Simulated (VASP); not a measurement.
# Dy2H (P4mm) in VASP: relaxation of cell and atoms with PBE

Aim: the relaxation of cell and atoms of Dy2H with PBE.

All numbers are computed with VASP 6.6.1; they aren't measurements. Logs are shortened: lines on timing, memory, paths and dates and some standing lists are left out, and cuts for length are marked.

**1. The cell of the first run**

Symmetry: P4mm, No. 99, tetragonal system. Conventional cell: a = 5.175 Å, b = 5.175 Å, c = 4.982 Å, α = 90.00°, β = 90.00°, γ = 90.00°. Within 2.8 Å of Dy (site symmetry m) lie 2 H at 2.14 to 2.15 Å and 4 Dy at 2.54 to 2.64 Å. Within 2.8 Å of H (site symmetry 4mm) lie 4 Dy at 2.14 Å. H (site symmetry 4mm) has 4 Dy at 2.15 Å within 2.8 Å.

The cell was generated, and may not be a known phase.

**2. Relaxation of cell and atoms, PBE**

INCAR

```
SYSTEM = Dy2H
PREC     = Accurate       ! precision mode
ENCUT    = 500            ! plane-wave cutoff, eV
EDIFF    = 1E-7           ! SCF threshold, eV
ISMEAR   = 0              ! smearing method
SIGMA    = 0.2            ! smearing width, eV
LREAL    = .False.        ! projectors in reciprocal space
LASPH    = .True.         ! aspherical terms in the spheres
NELM     = 200            ! most SCF steps
ALGO     = Normal         ! electronic algorithm
ISIF     = 3              ! what is computed and relaxed
LWAVE    = .False.        ! write WAVECAR
LCHARG   = .False.        ! write CHGCAR
GGA      = PE             ! functional
IBRION   = 2              ! ionic algorithm
NSW      = 36             ! ionic steps
EDIFFG   = -0.08          ! ionic threshold
GGA_COMPAT= .False.      
NELMIN   = 4            
LMAXMIX  = 6              ! l up to which the mixer works
```

KPOINTS

```
Automatic mesh
0
Gamma
  3 3 3
  0 0 0
```

POSCAR

```
Dy2H
1.0
    5.1747757100      0.0000000000      0.0000000000
    0.0000000000      5.1747757100      0.0000000000
    0.0000000000      0.0000000000      4.9816286200
Dy H
4 2
Direct
    0.2548670500      0.2548670500      0.5364298400
    0.7451329500      0.7451329500      0.5364298400
    0.7451329500      0.2548670500      0.5364298400
    0.2548670500      0.7451329500      0.5364298400
    0.0000000000      0.0000000000      0.3254027900
    0.5000000000      0.5000000000      0.2995956200
```

Potentials or basis: VASP PAW PBE potentials, release 64 (Dy_3, H), 4f in core.

Started as:

```console
> cat potpaw_PBE.64/Dy_3/POTCAR potpaw_PBE.64/H/POTCAR > POTCAR
> mpirun -np 1 vasp_std > vasp.out
```

OUTCAR:

```text
SYSTEM = Dy2H
   PREC = Accurate
   ENCUT = 500
   EDIFF = 1E-7
   ISMEAR = 0
   LREAL = .False.
   LASPH = .True.
   NELM = 200
   ISIF = 3
   GGA = PE
   IBRION = 2
   NSW = 36
   EDIFFG = -0.08
   NELMIN = 4

 ion  position               nearest neighbor table
   1  0.255  0.255  0.536-   5 2.14   6 2.15   3 2.54   4 2.54   4 2.64   3 2.64   2 3.59   2 3.66
                             2 3.66   2 3.73
   2  0.745  0.745  0.536-   5 2.14   6 2.15   3 2.54   4 2.54   4 2.64   3 2.64   1 3.59   1 3.66
                             1 3.66   1 3.73
   3  0.745  0.255  0.536-   5 2.14   6 2.15   1 2.54   2 2.54   1 2.64   2 2.64   4 3.59   4 3.66
                             4 3.66   4 3.73
   4  0.255  0.745  0.536-   5 2.14   6 2.15   1 2.54   2 2.54   1 2.64   2 2.64   3 3.59   3 3.66
                             3 3.66   3 3.73
   5  0.000  0.000  0.325-   1 2.14   2 2.14   3 2.14   4 2.14
   6  0.500  0.500  0.300-   1 2.15   2 2.15   3 2.15   4 2.15

  LATTYP: Found a simple tetragonal cell.
 ALAT       =     5.1747757100
 C/A-ratio  =     0.9626752731

  Lattice vectors:

 A1 = (   5.1747757100,   0.0000000000,   0.0000000000)
 A2 = (   0.0000000000,   5.1747757100,   0.0000000000)
 A3 = (   0.0000000000,   0.0000000000,   4.9816286200)

Analysis of symmetry for initial positions (statically):
=====================================================================
 Subroutine PRICEL returns:
 Original cell was already a primitive cell.

 Routine SETGRP: Setting up the symmetry group for a
 simple tetragonal supercell.

 Subroutine GETGRP returns: Found  8 space group operations
 (whereof  8 operations were pure point group operations)
 out of a pool of 16 trial point group operations.

The static configuration has the point symmetry C_4v.

Analysis of symmetry for dynamics (positions and initial velocities):
=====================================================================
 Subroutine PRICEL returns:
 Original cell was already a primitive cell.

 Routine SETGRP: Setting up the symmetry group for a
 simple tetragonal supercell.

 Subroutine GETGRP returns: Found  8 space group operations
 (whereof  8 operations were pure point group operations)
 out of a pool of 16 trial point group operations.

The dynamic configuration has the point symmetry C_4v.

 Subroutine INISYM returns: Found  8 space group operations
 (whereof  8 operations are pure point group operations),
 and found     1 'primitive' translations

----------------------------------------------------------------------------------------

                                     Primitive cell

  volume of cell :     133.3996

  direct lattice vectors                    reciprocal lattice vectors
     5.174775710  0.000000000  0.000000000     0.193245090  0.000000000  0.000000000
     0.000000000  5.174775710  0.000000000     0.000000000  0.193245090  0.000000000
     0.000000000  0.000000000  4.981628620     0.000000000  0.000000000  0.200737565

  length of vectors
     5.174775710  5.174775710  4.981628620     0.193245090  0.193245090  0.200737565

  position of ions in fractional coordinates (direct lattice)
     0.254867050  0.254867050  0.536429840
     0.745132950  0.745132950  0.536429840
     0.745132950  0.254867050  0.536429840
     0.254867050  0.745132950  0.536429840
     0.000000000  0.000000000  0.325402790
     0.500000000  0.500000000  0.299595620

  ion indices of the primitive-cell ions
   primitive index   ion index
                 1           1
                 2           2
                 3           3
                 4           4
                 5           5
                 6           6

----------------------------------------------------------------------------------------

 KPOINTS: Automatic mesh

Automatic generation of k-mesh.
 Grid dimensions read from file:
 generate k-points for:    3    3    3

 Generating k-lattice:

  Cartesian coordinates                     Fractional coordinates (reciprocal lattice)
     0.064415030  0.000000000  0.000000000     0.333333333  0.000000000  0.000000000
     0.000000000  0.064415030  0.000000000     0.000000000  0.333333333  0.000000000
     0.000000000  0.000000000  0.066912522     0.000000000  0.000000000  0.333333333

  Length of vectors
     0.064415030  0.064415030  0.066912522

  Shift w.r.t. Gamma in fractional coordinates (k-lattice)
     0.000000000  0.000000000  0.000000000

 Subroutine IBZKPT returns following result:
 ===========================================

 Found      6 irreducible k-points:

 Following reciprocal coordinates:
            Coordinates               Weight
  0.000000  0.000000  0.000000      1.000000
  0.333333  0.000000  0.000000      4.000000
  0.333333  0.333333  0.000000      4.000000
  0.000000  0.000000  0.333333      2.000000
  0.333333  0.000000  0.333333      8.000000
  0.333333  0.333333  0.333333      8.000000
   k-points           NKPTS =      6   k-points in BZ     NKDIM =      6   number of bands    NBANDS=     23
   number of dos      NEDOS =    301   number of ions     NIONS =      6
   total plane-waves  NPLWV =  57600
   dimension x,y,z NGX =    40 NGY =   40 NGZ =   36
   dimension x,y,z NGXF=    80 NGYF=   80 NGZF=   72
   ions per type =               4   2
   NGX,Y,Z   is equivalent  to a cutoff of  12.85, 12.85, 12.01 a.u.
   NGXF,Y,Z  is equivalent  to a cutoff of  25.70, 25.70, 24.03 a.u.
 SYSTEM =  Dy2H
   PREC   = accura    normal or accurate (medium, high low for compatibility)
   ISTART =      0    job   : 0-new  1-cont  2-samecut
   ICHARG =      2    charge: 1-file 2-atom 10-const
   ISPIN  =      1    spin polarized calculation?
   LNONCOLLINEAR =      F non collinear calculations
   LSORBIT =      F    spin-orbit coupling
   LASPH  =      T    aspherical Exc in radial PAW
   ENCUT  =  500.0 eV  36.75 Ry    6.06 a.u.   9.43  9.43  9.08*2*pi/ulx,y,z
   NELM   =    200;   NELMIN=  4; NELMDL= -5     # of ELM steps
   EDIFF  = 0.1E-06   stopping-criterion for ELM
   LREAL  =      F    real-space projection
   EDIFFG = -.8E-01   stopping-criterion for IOM
   NSW    =     36    number of steps for IOM
   IBRION =      2    ionic relax: 0-MD 1-quasi-New 2-CG
   NFREE  =      1    steps in history (QN), initial steepest desc. (CG)
   ISIF   =      3    stress and relaxation
   ISYM   =      2    0-nonsym 1-usesym 2-fastsym
   POTIM  = 0.5000    time-step for ionic-motion
   TEBEG  =    0.0;   TEEND  =   0.0 temperature during run
   PSTRESS=    0.0 pullay stress
   NELECT =      38.0000    total number of electrons
   NUPDOWN=      -1.0000    fix difference up-down
   EMIN   =  10.00;   EMAX   =-10.00  energy-range for DOS
   EFERMI =   0.00;   METHOD = LEGACY
   ISMEAR =     0;   SIGMA  =   0.20  broadening in eV -4-tet -1-fermi 0-gaus
   EFERMI_NEDOS =   21; number of points for ismear=-14 and -15
   IALGO  =     38    algorithm
   IMIX   =      4    mixing-type and parameters
     AMIX     =   0.40;   BMIX     =  1.00
     AMIX_MAG =   1.60;   BMIX_MAG =  1.00
  volume/ion in A,a.u.               =      22.23       150.04
  Fermi-wavevector in a.u.,A,eV,Ry     =   1.077171  2.035558 15.786797  1.160297
  Thomas-Fermi vector in A             =   2.213075
   LORBIT       =      0    0 simple, 1 ext, 2 COOP (PROOUT), +10 PAW based schemes
   GGA     = PE    functional components
   LHFCALC =     F    Hartree Fock is set to
   AEXX    =    0.0000 exact exchange contribution
   IVDW    =     0    specifies the selected vdW correction
   LEPSILON=     F    determine dielectric tensor
   LRPA    =     F    only Hartree local field effects (RPA)
 conjugate gradient relaxation of ions
 non-spin polarized calculation
 Gauss-broadening in eV      SIGMA  =   0.20
  energy-cutoff  :      500.00
  volume of cell :      133.40
 maximum number of plane-waves:      3426
 NGX is ok and might be reduce to    40

--------------------------------------- Ionic step        1  -------------------------------------------

 number of electron      38.0000001 magnetization

 Free energy of the ion-electron system (eV)
  ---------------------------------------------------
  ext. energy  EPLUGINS =         0.00000000
  ---------------------------------------------------
  free energy    TOTEN  =       -15.19242903 eV

  energy without entropy =      -15.05762332  energy(sigma->0) =      -15.12502617

------------------------ aborting loop because EDIFF is reached ----------------------------------------

  FORCE on cell =-STRESS in cart. coord.  units (eV):
  Direction    XX          YY          ZZ          XY          YZ          ZX
  --------------------------------------------------------------------------------------
  -------------------------------------------------------------------------------------
  Total       29.4453331     29.4453331     -3.7225981      0.0000000     -0.0000000      0.0000000
  in kB      353.6491715    353.6491715    -44.7097584      0.0000000     -0.0000000      0.0000000
  external PRESSURE =     220.8628615 kB  Pullay stress =       0.0000000 kB
[... 101 lines left out ...]
  FREE ENERGIE OF THE ION-ELECTRON SYSTEM (eV)
  ---------------------------------------------------
  free  energy   TOTEN  =       -20.6291532878 eV

  energy  without entropy=      -20.4185515119  energy(sigma->0) =      -20.52385240

 E-fermi :   3.2582     XC(G=0): -10.0649

 val. band max:        3.1380077163   @ k =   0.0000   0.0000   0.3333
 cond. band min:       3.2701882289   @ k =   0.3333   0.3333   0.3333
 fundamental gap:      0.1321805126
 Fermi energy:         3.2582317183

 k-point     1 :       0.0000    0.0000    0.0000
  band No.  band energies     occupation
      1     -20.4330      2.00000
      2     -20.3704      2.00000
      3     -20.2774      2.00000
      4     -20.2774      2.00000
      5     -19.6323      2.00000
      6     -19.6323      2.00000
[... 145 lines left out ...]
     22       4.2333      0.00000
     23       4.6345      0.00000

 E-fermi :   3.1959     XC(G=0):  -9.9500

 val. band max:        3.0778860991   @ k =   0.3333   0.0000   0.0000
 cond. band min:       3.2371941787   @ k =   0.0000   0.0000   0.3333
 fundamental gap:      0.1593080796
 Fermi energy:         3.1959447013

 k-point     1 :       0.0000    0.0000    0.0000
  band No.  band energies     occupation
      1     -20.7506      2.00000
      2     -20.7376      2.00000
      3     -20.5766      2.00000
      4     -20.5766      2.00000
      5     -19.7199      2.00000
      6     -19.7199      2.00000
[... 145 lines left out ...]
     22       3.9947      0.00000
     23       4.1967      0.00000

[... ionic steps 4 to 18 ...]

--------------------------------------- Ionic step       19  -------------------------------------------

 number of electron      38.0000005 magnetization

------------------------ aborting loop because EDIFF is reached ----------------------------------------

  FORCE on cell =-STRESS in cart. coord.  units (eV):
  Direction    XX          YY          ZZ          XY          YZ          ZX
  --------------------------------------------------------------------------------------
  -------------------------------------------------------------------------------------
  Total       -0.3485978     -0.3485978     -0.9984969      0.0000000     -0.0000000      0.0000000
  in kB       -4.0310414     -4.0310414    -11.5462076      0.0000000     -0.0000000      0.0000000
  external PRESSURE =      -6.5360968 kB  Pullay stress =       0.0000000 kB
[... 65 lines left out ...]
  energy  without entropy=      -23.2734549931  energy(sigma->0) =      -23.34355559

--------------------------------------- Ionic step       21  -------------------------------------------

 number of electron      38.0000017 magnetization

 Free energy of the ion-electron system (eV)
  ---------------------------------------------------
  ext. energy  EPLUGINS =         0.00000000
  ---------------------------------------------------
  free energy    TOTEN  =       -23.42452687 eV

  energy without entropy =      -23.28542057  energy(sigma->0) =      -23.35497372

 E-fermi :   2.8408     XC(G=0):  -9.7135

 val. band max:        2.8181545735   @ k =   0.3333   0.0000   0.0000
 cond. band min:       2.8697199244   @ k =   0.3333   0.0000   0.3333
 fundamental gap:      0.0515653509
 Fermi energy:         2.8407841180

 k-point     1 :       0.0000    0.0000    0.0000
  band No.  band energies     occupation
      1     -21.1337      2.00000
      2     -21.1077      2.00000
      3     -20.9610      2.00000
      4     -20.9610      2.00000
      5     -20.1885      2.00000
      6     -20.1541      2.00000
[... 178 lines left out ...]
  FREE ENERGIE OF THE ION-ELECTRON SYSTEM (eV)
  ---------------------------------------------------
  free  energy   TOTEN  =       -23.4245268651 eV

  energy  without entropy=      -23.2854205749  energy(sigma->0) =      -23.35497372

 reached required accuracy - stopping structural energy minimisation
```

Run time: 5.3 min. Hardware: 1 thread of Intel Xeon Platinum 8488C (Sapphire Rapids), shared host; peak memory 0.24 GiB.

Results:

- Free energy: -23.4245 eV
- Relaxed volume: 22.47 Å³/atom
- Relaxed cell: a = 6.383 Å, b = 6.383 Å, c = 3.309 Å, α = 90.00°, β = 90.00°, γ = 90.00°
- Space group after relaxing (to 0.1 Å): P4/mmm (No. 123)
- Energy gained by relaxing: 1372.0 meV/atom
- Ionic steps: 21
- Pressure after relaxing: 0.2 GPa
- Largest force after relaxing: 0.019 eV/Å
- Band gap on the k mesh: zero (bands 19 and 20 overlap by 0.56 eV)

Forces on the atoms (eV/Å):
```
Dy  -0.013 -0.013  0.002
Dy   0.013  0.013  0.002
Dy   0.013 -0.013  0.002
Dy  -0.013  0.013  0.002
H    0.000  0.000 -0.015
H    0.000  0.000  0.008
```

The path:
```csv
step,energy change (eV),largest force (eV/Å),pressure (GPa),volume (Å³)
1,0.0000,1.0433,22.09,133.40
2,-5.4315,0.6992,-2.75,197.94
3,-5.4367,0.6753,-2.06,193.11
4,-5.4388,0.6825,-2.26,194.49
5,-5.9795,0.6216,-2.74,184.73
6,-7.0429,0.5718,-3.47,165.40
7,-7.2390,0.2161,3.27,123.74
8,-7.5949,0.4751,-3.12,150.71
9,-7.8304,0.3757,-1.44,136.11
10,-7.8310,0.3873,-1.74,137.70
11,-7.9046,0.3550,1.30,127.77
12,-7.9080,0.3598,0.74,129.36
13,-7.9592,0.4159,0.75,130.06
14,-8.0975,0.3524,0.73,132.15
15,-8.0385,1.0523,0.72,136.26
16,-8.1396,0.5741,0.72,133.70
17,-8.1665,0.5075,0.41,134.75
18,-8.2082,0.3082,-0.49,137.94
19,-8.2093,0.2717,-0.65,138.55
20,-8.2212,0.1842,-0.42,137.41
21,-8.2321,0.0192,0.18,134.82
```

Final structure:
```
Dy H
1.0
     6.38282    0.00000    0.00000
     0.00000    6.38282    0.00000
     0.00000    0.00000    3.30920
Dy H
4 2
Cartesian
  1.5968 1.5968 1.5273
  4.7860 4.7860 1.5273
  4.7860 1.5968 1.5273
  1.5968 4.7860 1.5273
  0.0000 0.0000 1.5437
  3.1914 3.1914 1.5160
```

Levels at points of the mesh, in eV from the Fermi level:
```tsv
k point	band 16	band 17	band 18	band 19	band 20	band 21	band 22	band 23
(0.00, 0.00, 0.00)	-1.91	-1.91	-0.81	-0.65	0.22	0.22	0.37	0.48
```

Caveat: the k points lie up to 0.63 Å⁻¹ apart in the final cell, too coarse for converged energies and pressures of a metal; the highest band is partly filled, so the run has too few bands; a cell axis changed by over 15 % at a fixed basis, so the end point is rough; spin-orbit coupling is left out, which moves the levels of the heavy elements; the 4f electrons are frozen in the core, so they carry no moment and show no levels. Spin polarisation is off, so any magnetic state and its effect on volume and gap are missing.

The gap in the log of VASP goes by the Fermi energy; the results here count the filled bands.